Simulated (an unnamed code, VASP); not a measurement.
## Two plane-wave programs on BeS

```
Be S
1.0
     2.94139    0.00000    0.00000
     0.00000    2.94139    0.00000
     0.00000    0.00000    2.94139
Be S
1 1
Direct
  0.00000 0.00000 0.00000
  0.50000 0.50000 0.50000
```

Alike in both runs: task single point; functional LDA; k mesh 6 × 6 × 6; occupations fermi-dirac, width 0.02 eV; no spin polarisation.

```csv
,VASP,unnamed code
version,VASP 6.6.1,unnamed code
potentials or method,"VASP PAW LDA potentials, release 64 (Be, S)",plane waves
plane-wave cutoff (eV),600,420
valence electrons in the cell,8,8
```

The unnamed code gave:

- pressure (GPa): -6.9

Task: Estimate VASP's values.

Result: Pressure (GPa): -6.8.

LDA's correlation is that of Perdew and Zunger in VASP and of Perdew and Wang (1992) in the unnamed code.

How long it took:

- unnamed code: 0.28 s of wall time on 4 threads of an Arm Neoverse V2, started by `dft run input.yaml --threads 4 --pin off --max-ram 3686MiB --backend cpu --events-out ev --progress --plain --runs-dir out`.

Each run was timed once on a host shared with other jobs, which can slow it. A time includes anything else that the run computed. The unnamed code was a development build.
